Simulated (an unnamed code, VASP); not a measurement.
**ZrSeS: VASP beside the unnamed code**

INCAR

```
PREC     = Accurate       # precision mode
ENCUT    = 400            # plane-wave cutoff, eV
EDIFF    = 1E-6           # SCF threshold, eV
ISMEAR   = 0              # smearing method
SIGMA    = 0.05           # smearing width, eV
LREAL    = False          # projectors in reciprocal space
LASPH    = True           # aspherical terms in the spheres
NELM     = 120            # most SCF steps
ALGO     = Normal         # electronic algorithm
ISIF     = 2              # what is computed and relaxed
LWAVE    = False          # write WAVECAR
LCHARG   = False          # write CHGCAR
LDIPOL   = True         
IDIPOL   = 3            
DIPOL    = 0.5 0.5 0.257
GGA      = PE             # functional
IVDW     = 12             # dispersion correction
NBANDS   = 19             # bands
GGA_COMPAT= False        
NELMDL   = -8
```

KPOINTS

```
regular mesh
0
Gamma
  9 9 1
```

POSCAR

```
ZrSeS
1.0
    3.6033655695      0.0000000000      0.0000000000
   -1.8016827848      3.1206061223      0.0000000000
    0.0000000000      0.0000000000     24.0249967187
Zr S Se
1 1 1
Direct
    0.0000000000      0.0000000000      0.2603761895
    0.3333333333      0.6666666667      0.3231009124
    0.3333333333      0.6666666667      0.1873049163
```

Input for the unnamed code:

```yaml
crystal:
  lattice:
    - [3.6033653361, 0.0, 0.0]
    - [-1.801682668, 3.1206059202, 0.0]
    - [0.0, 0.0, 24.0249964685]
  atoms:
    - { symbol: Zr, position: [0.0, 0.0, 0.2603761871] }
    - { symbol: S, position: [0.3333333333, 0.6666666667, 0.3231009105] }
    - { symbol: Se, position: [0.3333333333, 0.6666666667, 0.1873049183] }
basis:
  ecutwfc: 420
kpoints:
  mp_grid: { grid: [9, 9, 1] }
hamiltonian:
  xc: pbe
  dispersion: d3bj
scf:
  occupations: { method: gaussian, width: 0.05 }
output:
  forces: true
  eigenvalues: true
  write_density: true
  write_potential: true
  elf: true
  volumetric_format: npy
efield:
  axis: 3
  dipole_correction: true
  ramp_width: 0.04
```

Alike in both runs: task single point; functional PBE; dispersion D3(BJ); k mesh 9 × 9 × 1; occupations gaussian, width 0.05 eV; no spin polarisation.

|  | VASP | unnamed code |
| --- | --- | --- |
| version | VASP 6.6.1 | unnamed code |
| potentials or method | VASP PAW PBE potentials, release 64 (Zr_sv, S, Se), cutoff 400 eV | scalar-relativistic, plane waves, PAW |
| valence electrons in the cell | 24 | 34 |

```tsv
	VASP	unnamed code	unnamed code less VASP
gap on the k mesh at the Fermi level (eV)	0.92	0.92	+0.001
least direct gap on the mesh (eV)	1.21	1.21	0.000
rms of the force components (eV/Å)	0.006	0.001	-0.0048
```

Atom by atom the forces differ by 0.007 eV/Å (rms over components). VASP's potentials hold 24 valence electrons a cell and the unnamed code's 34, so a difference there can come from the potentials and not from the codes.

How long it took:

|  | VASP | unnamed code |
| --- | --- | --- |
| wall time | not given | 17 s |
| run on | 1 core | 1 thread |
| processor | Intel Xeon 8259CL | Arm Neoverse N1 |
| launch command | `mpirun -np 1 vasp_std > vasp.out` | `dft run input.yaml --threads 1 --pin off --max-ram 3072MiB --backend cpu --events-out ev --progress --plain --runs-dir out` |

Each time is that of a single run on a host shared with other jobs, which can slow it. A time includes anything else that the run computed. The unnamed code was a development build. These times show the scale of the cost.
